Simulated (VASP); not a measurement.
# Ge2Sb2Te5 (P-3m1) in VASP: notebook

Ge2Sb2Te5 is run at these levels: PBE; tasks: single point.

Program: VASP 6.6.1. These are calculated values, not measurements. Logs are shortened: lines on timing, memory, paths and dates and some standing lists are left out, and cuts for length are marked.

## (1) The cell of the first run

The structure is trigonal, space group P-3m1 (No. 164). Conventional cell: a = 3.965 Å, b = 3.965 Å, c = 18.388 Å, α = 90.00°, β = 90.00°, γ = 120.00°. Within 3.6 Å of Ge (site symmetry 3m) lie 6 Te at 2.70 to 3.22 Å. Within 3.8 Å of Sb (site symmetry 3m) lie 6 Te at 2.90 to 3.08 Å. Te (site symmetry -3m) has 6 Sb at 3.08 Å and 6 Te at 3.97 Å within 4.1 Å. Within 3.8 Å of Te (site symmetry 3m) lie 3 Sb at 2.90 Å and 3 Ge at 3.22 Å. Te (site symmetry 3m) has 3 Ge at 2.70 Å within 3.6 Å.

## (2) Single point, PBE

Contents of INCAR:

```
SYSTEM = Ge2Sb2Te5
ALGO = Fast ; EDIFF = 1E-6
ENCUT = 520 ; GGA = PE
ISIF = 2 ; ISMEAR = 0
LASPH = .True. ; LCHARG = .False.
LREAL = .False. ; LWAVE = .False.
NBANDS = 44 ; NELM = 60
PREC = Accurate ; SIGMA = 0.03
```

Contents of KPOINTS:

```
k-points
0
Gamma
  9 9 2
  0 0 0
```

Contents of POSCAR:

```
Ge2Sb2Te5
1.0
    3.9655000000      0.0000000000      0.0000000000
   -1.9827500000      3.4342237387      0.0000000000
    0.0000000000      0.0000000000     18.3880000000
Ge Sb Te
2 2 5
Direct
    0.0000000000      0.0000000000      0.3314713560
    0.0000000000      0.0000000000      0.6685286440
    0.3333333333      0.6666666667      0.1121550832
    0.6666666667      0.3333333333      0.8878449168
    0.0000000000      0.0000000000      0.0000000000
    0.3333333333      0.6666666667      0.7913602895
    0.6666666667      0.3333333333      0.2086397105
    0.3333333333      0.6666666667      0.4097504733
    0.6666666667      0.3333333333      0.5902495267
```

Potentials or basis: VASP PAW PBE potentials, release 64 (Ge_d, Sb, Te).

Run with:

```bash
> cat potpaw_PBE.64/Ge_d/POTCAR potpaw_PBE.64/Sb/POTCAR potpaw_PBE.64/Te/POTCAR > POTCAR
> mpirun -np 1 vasp_std > vasp.out
```

OUTCAR:

```text
SYSTEM = Ge2Sb2Te5
   EDIFF = 1E-6
   ENCUT = 520
   GGA = PE
   ISIF = 2
   ISMEAR = 0
   LASPH = .True.
   LREAL = .False.
   NELM = 60
   PREC = Accurate

 ion  position               nearest neighbor table
   1  0.000  0.000  0.331-   8 2.70   8 2.70   8 2.70   7 3.22   7 3.22   7 3.22
   2  0.000  0.000  0.669-   9 2.70   9 2.70   9 2.70   6 3.22   6 3.22   6 3.22
   3  0.333  0.667  0.112-   7 2.90   7 2.90   7 2.90   5 3.08   5 3.08   5 3.08
   4  0.667  0.333  0.888-   6 2.90   6 2.90   6 2.90   5 3.08   5 3.08   5 3.08
   5  0.000  0.000  0.000-   3 3.08   4 3.08   3 3.08   4 3.08   4 3.08   3 3.08
   6  0.333  0.667  0.791-   4 2.90   4 2.90   4 2.90   2 3.22   2 3.22   2 3.22
   7  0.667  0.333  0.209-   3 2.90   3 2.90   3 2.90   1 3.22   1 3.22   1 3.22
   8  0.333  0.667  0.410-   1 2.70   1 2.70   1 2.70
   9  0.667  0.333  0.590-   2 2.70   2 2.70   2 2.70

  LATTYP: Found a hexagonal cell.
 ALAT       =     3.9655000000
 C/A-ratio  =     4.6369940739

  Lattice vectors:

 A1 = (   3.9655000000,   0.0000000000,   0.0000000000)
 A2 = (  -1.9827500000,   3.4342237387,   0.0000000000)
 A3 = (   0.0000000000,   0.0000000000,  18.3880000000)

Analysis of symmetry for initial positions (statically):
=====================================================================
 Subroutine PRICEL returns:
 Original cell was already a primitive cell.

 Routine SETGRP: Setting up the symmetry group for a
 hexagonal supercell.

 Subroutine GETGRP returns: Found 12 space group operations
 (whereof 12 operations were pure point group operations)
 out of a pool of 24 trial point group operations.

The static configuration has the point symmetry D_3d.

Analysis of symmetry for dynamics (positions and initial velocities):
=====================================================================
 Subroutine PRICEL returns:
 Original cell was already a primitive cell.

 Routine SETGRP: Setting up the symmetry group for a
 hexagonal supercell.

 Subroutine GETGRP returns: Found 12 space group operations
 (whereof 12 operations were pure point group operations)
 out of a pool of 24 trial point group operations.

The dynamic configuration has the point symmetry D_3d.

 Subroutine INISYM returns: Found 12 space group operations
 (whereof 12 operations are pure point group operations),
 and found     1 'primitive' translations

----------------------------------------------------------------------------------------

                                     Primitive cell

  volume of cell :     250.4154

  direct lattice vectors                    reciprocal lattice vectors
     3.965500000  0.000000000  0.000000000     0.252175009  0.145593310  0.000000000
    -1.982750000  3.434223739  0.000000000     0.000000000  0.291186619  0.000000000
     0.000000000  0.000000000 18.388000000     0.000000000  0.000000000  0.054383293

  length of vectors
     3.965500000  3.965500000 18.388000000     0.291186619  0.291186619  0.054383293

  position of ions in fractional coordinates (direct lattice)
     0.000000000  0.000000000  0.331471356
     0.000000000  0.000000000  0.668528644
     0.333333333  0.666666667  0.112155083
     0.666666667  0.333333333  0.887844917
     0.000000000  0.000000000  0.000000000
     0.333333333  0.666666667  0.791360289
     0.666666667  0.333333333  0.208639711
     0.333333333  0.666666667  0.409750473
     0.666666667  0.333333333  0.590249527

  ion indices of the primitive-cell ions
   primitive index   ion index
                 1           1
                 2           2
                 3           3
                 4           4
                 5           5
                 6           6
                 7           7
                 8           8
                 9           9

----------------------------------------------------------------------------------------

 KPOINTS: k-points

Automatic generation of k-mesh.
 Grid dimensions read from file:
 generate k-points for:    9    9    2

 Generating k-lattice:

  Cartesian coordinates                     Fractional coordinates (reciprocal lattice)
     0.028019445  0.016177034  0.000000000     0.111111111 -0.000000000  0.000000000
     0.000000000  0.032354069  0.000000000     0.000000000  0.111111111  0.000000000
     0.000000000  0.000000000  0.027191647     0.000000000  0.000000000  0.500000000

  Length of vectors
     0.032354069  0.032354069  0.027191647

  Shift w.r.t. Gamma in fractional coordinates (k-lattice)
     0.000000000  0.000000000  0.000000000

 Subroutine IBZKPT returns following result:
 ===========================================

 Found     24 irreducible k-points:

 Following reciprocal coordinates:
            Coordinates               Weight
  0.000000  0.000000  0.000000      1.000000
  0.111111  0.000000  0.000000      6.000000
  0.222222 -0.000000  0.000000      6.000000
  0.333333 -0.000000  0.000000      6.000000
  0.444444 -0.000000  0.000000      6.000000
  0.111111  0.111111  0.000000      6.000000
[... 16 lines left out ...]
  0.333333  0.222222  0.500000     12.000000
  0.333333  0.333333  0.500000      2.000000
   k-points           NKPTS =     24   k-points in BZ     NKDIM =     24   number of bands    NBANDS=     44
   number of dos      NEDOS =    301   number of ions     NIONS =      9
   total plane-waves  NPLWV = 126000
   dimension x,y,z NGX =    30 NGY =   30 NGZ =  140
   dimension x,y,z NGXF=    60 NGYF=   60 NGZF=  280
   ions per type =               2   2   5
   NGX,Y,Z   is equivalent  to a cutoff of  12.58, 12.58, 12.66 a.u.
   NGXF,Y,Z  is equivalent  to a cutoff of  25.15, 25.15, 25.31 a.u.
 SYSTEM =  Ge2Sb2Te5
   PREC   = accura    normal or accurate (medium, high low for compatibility)
   ISTART =      0    job   : 0-new  1-cont  2-samecut
   ICHARG =      2    charge: 1-file 2-atom 10-const
   ISPIN  =      1    spin polarized calculation?
   LNONCOLLINEAR =      F non collinear calculations
   LSORBIT =      F    spin-orbit coupling
   LASPH  =      T    aspherical Exc in radial PAW
   ENCUT  =  520.0 eV  38.22 Ry    6.18 a.u.   7.37  7.37 34.19*2*pi/ulx,y,z
   NELM   =     60;   NELMIN=  2; NELMDL= -5     # of ELM steps
   EDIFF  = 0.1E-05   stopping-criterion for ELM
   LREAL  =      F    real-space projection
   EDIFFG = 0.1E-04   stopping-criterion for IOM
   NSW    =      0    number of steps for IOM
   IBRION =     -1    ionic relax: 0-MD 1-quasi-New 2-CG
   NFREE  =      0    steps in history (QN), initial steepest desc. (CG)
   ISIF   =      2    stress and relaxation
   ISYM   =      2    0-nonsym 1-usesym 2-fastsym
   POTIM  = 0.5000    time-step for ionic-motion
   TEBEG  =    0.0;   TEEND  =   0.0 temperature during run
   PSTRESS=    0.0 pullay stress
   NELECT =      68.0000    total number of electrons
   NUPDOWN=      -1.0000    fix difference up-down
   EMIN   =  10.00;   EMAX   =-10.00  energy-range for DOS
   EFERMI =   0.00;   METHOD = LEGACY
   ISMEAR =     0;   SIGMA  =   0.03  broadening in eV -4-tet -1-fermi 0-gaus
   EFERMI_NEDOS =   21; number of points for ismear=-14 and -15
   IALGO  =     68    algorithm
   IMIX   =      4    mixing-type and parameters
     AMIX     =   0.40;   BMIX     =  1.00
     AMIX_MAG =   1.60;   BMIX_MAG =  1.00
  volume/ion in A,a.u.               =      27.82       187.77
  Fermi-wavevector in a.u.,A,eV,Ry     =   1.060126  2.003348 15.291139  1.123867
  Thomas-Fermi vector in A             =   2.195496
   LORBIT       =      0    0 simple, 1 ext, 2 COOP (PROOUT), +10 PAW based schemes
   GGA     = PE    functional components
   LHFCALC =     F    Hartree Fock is set to
   AEXX    =    0.0000 exact exchange contribution
   IVDW    =     0    specifies the selected vdW correction
   LEPSILON=     F    determine dielectric tensor
   LRPA    =     F    only Hartree local field effects (RPA)
 non-spin polarized calculation
 RMM-DIIS sequential band-by-band and
 Gauss-broadening in eV      SIGMA  =   0.03
  energy-cutoff  :      520.00
  volume of cell :      250.42
 maximum number of plane-waves:      6795
 NGX is ok and might be reduce to    30

 number of electron      68.0000029 magnetization

 Free energy of the ion-electron system (eV)
  ---------------------------------------------------
  ext. energy  EPLUGINS =         0.00000000
  ---------------------------------------------------
  free energy    TOTEN  =       -32.94374817 eV

  energy without entropy =      -32.94258819  energy(sigma->0) =      -32.94316818

 E-fermi :   7.4485     XC(G=0):  -9.7671

 val. band max:        7.4431625399   @ k =   0.4444  -0.0000   0.0000
 cond. band min:       7.5005911670   @ k =   0.4444  -0.0000   0.5000
 fundamental gap:      0.0574286271
 Fermi energy:         7.4484614632

 k-point     1 :       0.0000    0.0000    0.0000
  band No.  band energies     occupation
      1     -17.5074      2.00000
      2     -17.5074      2.00000
      3     -17.5074      2.00000
      4     -17.5074      2.00000
      5     -17.4887      2.00000
      6     -17.4887      2.00000
[... 36 lines left out ...]
     43       9.6615      0.00000
     44       9.9473      0.00000

 k-point     2 :       0.1111    0.0000    0.0000
  band No.  band energies     occupation
      1     -17.5079      2.00000
      2     -17.5079      2.00000
      3     -17.5068      2.00000
      4     -17.5068      2.00000
      5     -17.4891      2.00000
      6     -17.4891      2.00000
[... 36 lines left out ...]
     43      10.1169      0.00000
     44      10.2838      0.00000

 k-point     3 :       0.2222   -0.0000    0.0000
  band No.  band energies     occupation
      1     -17.5093      2.00000
      2     -17.5093      2.00000
      3     -17.5053      2.00000
      4     -17.5053      2.00000
      5     -17.4900      2.00000
      6     -17.4900      2.00000
[... 36 lines left out ...]
     43      10.3532      0.00000
     44      10.8271      0.00000

 k-point     4 :       0.3333   -0.0000    0.0000
  band No.  band energies     occupation
      1     -17.5110      2.00000
      2     -17.5110      2.00000
      3     -17.5037      2.00000
      4     -17.5037      2.00000
      5     -17.4910      2.00000
      6     -17.4910      2.00000
[... 882 lines left out ...]
     43      11.0473      0.00000
     44      11.1468      0.00000

 k-point    23 :       0.3333    0.2222    0.5000
  band No.  band energies     occupation
      1     -17.5108      2.00000
      2     -17.5108      2.00000
      3     -17.5041      2.00000
      4     -17.5041      2.00000
      5     -17.4907      2.00000
      6     -17.4907      2.00000
[... 36 lines left out ...]
     43      11.3971      0.00000
     44      11.5044      0.00000

 k-point    24 :       0.3333    0.3333    0.5000
  band No.  band energies     occupation
      1     -17.5103      2.00000
      2     -17.5103      2.00000
      3     -17.5047      2.00000
      4     -17.5047      2.00000
      5     -17.4900      2.00000
      6     -17.4900      2.00000
[... 36 lines left out ...]
     43      11.8909      0.00000
     44      12.0825      0.00000

------------------------ aborting loop because EDIFF is reached ----------------------------------------

  FORCE on cell =-STRESS in cart. coord.  units (eV):
  Direction    XX          YY          ZZ          XY          YZ          ZX
  --------------------------------------------------------------------------------------
  -------------------------------------------------------------------------------------
  Total       13.7515075     13.7515075      9.1050536      0.0000000      0.0000000      0.0000000
  in kB       87.9832212     87.9832212     58.2548455      0.0000000      0.0000000      0.0000000
  external PRESSURE =      78.0737626 kB  Pullay stress =       0.0000000 kB

 VOLUME and BASIS-vectors are now :
 -----------------------------------------------------------------------------
  energy-cutoff  :      520.00
  volume of cell :      250.42
      direct lattice vectors                 reciprocal lattice vectors
     3.965500000  0.000000000  0.000000000     0.252175009  0.145593310  0.000000000
    -1.982750000  3.434223739  0.000000000     0.000000000  0.291186619  0.000000000
     0.000000000  0.000000000 18.388000000     0.000000000  0.000000000  0.054383293

 POSITION                                       TOTAL-FORCE (eV/Angst)
 -----------------------------------------------------------------------------------
      0.00000      0.00000      6.09510         0.000000      0.000000     -0.607911
      0.00000      0.00000     12.29290        -0.000000     -0.000000      0.607911
     -0.00000      2.28948      2.06231        -0.000000      0.000000     -0.505724
      1.98275      1.14474     16.32569         0.000000      0.000000      0.505724
      0.00000      0.00000      0.00000         0.000000      0.000000     -0.000000
     -0.00000      2.28948     14.55153         0.000000     -0.000000     -0.874560
      1.98275      1.14474      3.83647         0.000000      0.000000      0.874560
     -0.00000      2.28948      7.53449         0.000000     -0.000000      0.715367
      1.98275      1.14474     10.85351         0.000000      0.000000     -0.715367
 -----------------------------------------------------------------------------------
    total drift:                               -0.000000     -0.000000      0.000000

  FREE ENERGIE OF THE ION-ELECTRON SYSTEM (eV)
  ---------------------------------------------------
  free  energy   TOTEN  =       -32.9437481747 eV

  energy  without entropy=      -32.9425881895  energy(sigma->0) =      -32.94316818
```

Run time: 6.6 min. Hardware: 1 thread of Oxide Virtual Turin-like, shared host; peak memory 0.45 GiB.

What came out:

| Item | Value |
| --- | --- |
| Free energy | -32.9437 eV |
| Pressure | 7.8 GPa |
| Largest force | 0.875 eV/Å |
| Band gap on the k mesh | zero (bands 34 and 35 overlap by 0.59 eV) |

Forces on the atoms (eV/Å):
```
Ge   0.000  0.000 -0.608
Ge   0.000  0.000  0.608
Sb   0.000  0.000 -0.506
Sb   0.000  0.000  0.506
Te   0.000  0.000  0.000
Te   0.000  0.000 -0.875
Te   0.000  0.000  0.875
Te   0.000  0.000  0.715
Te   0.000  0.000 -0.715
```

Stress tensor (GPa, compression positive):
```
8.80 0.00 0.00
0.00 8.80 0.00
0.00 0.00 5.83
```

Caveat: the cell stands under pressure; spin-orbit coupling is left out, which moves the levels of the heavy elements; this functional lacks dispersion, which binds layers or chains, so the pressure and a relaxed spacing across them are unreliable.

## (3) Single point, PBE

Contents of INCAR:

```
PREC = Accurate
ENCUT = 520
EDIFF = 1E-7
ISMEAR = 0
SIGMA = 0.03
LREAL = False
LASPH = True
NELM = 80
ALGO = Fast
ISIF = 2
LWAVE = False
LCHARG = True
GGA = PE
LELF = True
LVHAR = True
NBANDS = 44
```

Contents of KPOINTS:

```
regular mesh
0
Gamma
  9 9 2
```

Edit POSCAR of step 2 so:

```diff
@@ -2,5 +2,5 @@
 1.0
-    3.9655000000      0.0000000000      0.0000000000
-   -1.9827500000      3.4342237387      0.0000000000
-    0.0000000000      0.0000000000     18.3880000000
+    4.0650000000      0.0000000000      0.0000000000
+   -2.0325000000      3.5203932664      0.0000000000
+    0.0000000000      0.0000000000     17.4837000000
 Ge Sb Te
```

Potentials or basis: VASP PAW PBE potentials, release 64 (Ge_d, Sb, Te).

Run with:

```bash
> cat potpaw_PBE.64/Ge_d/POTCAR potpaw_PBE.64/Sb/POTCAR potpaw_PBE.64/Te/POTCAR > POTCAR
> mpirun -np 1 vasp_std > vasp.out
```

Wall time 8.5 min (1 thread of Oxide Virtual Turin-like, shared host); peak memory 0.45 GiB.

The run converged. Its results:

* Free energy: -33.0807 eV
* Pressure: 8.0 GPa
* Largest force: 0.970 eV/Å
* Band gap on the k mesh: zero (bands 34 and 35 overlap by 0.05 eV)

Forces on the atoms (eV/Å):
```
Ge   0.000  0.000 -0.646
Ge   0.000  0.000  0.646
Sb   0.000  0.000 -0.388
Sb   0.000  0.000  0.388
Te   0.000  0.000  0.000
Te   0.000  0.000 -0.970
Te   0.000  0.000  0.970
Te   0.000  0.000  0.810
Te   0.000  0.000 -0.810
```

Stress tensor (GPa, compression positive):
```
8.26 0.00 0.00
0.00 8.26 0.00
0.00 0.00 7.45
```

Levels at points of the mesh, in eV from the Fermi level:
```
           k point  band 30  band 31  band 32  band 33  band 34  band 35  band 36  band 37  band 38  band 39
(0.00, 0.00, 0.00)    -1.66    -1.66    -1.09    -0.95     0.05     0.07     0.07     0.21     1.05     1.05
(0.00, 0.00, 0.50)    -1.70    -1.70    -1.66    -0.76     0.03     0.09     0.09     0.21     0.97     0.97
```

Caveat: the cell stands under pressure; spin-orbit coupling is left out, which moves the levels of the heavy elements; this functional lacks dispersion, which binds layers or chains, so the pressure and a relaxed spacing across them are unreliable.

The gap in the log of VASP goes by the Fermi energy; the results here count the filled bands.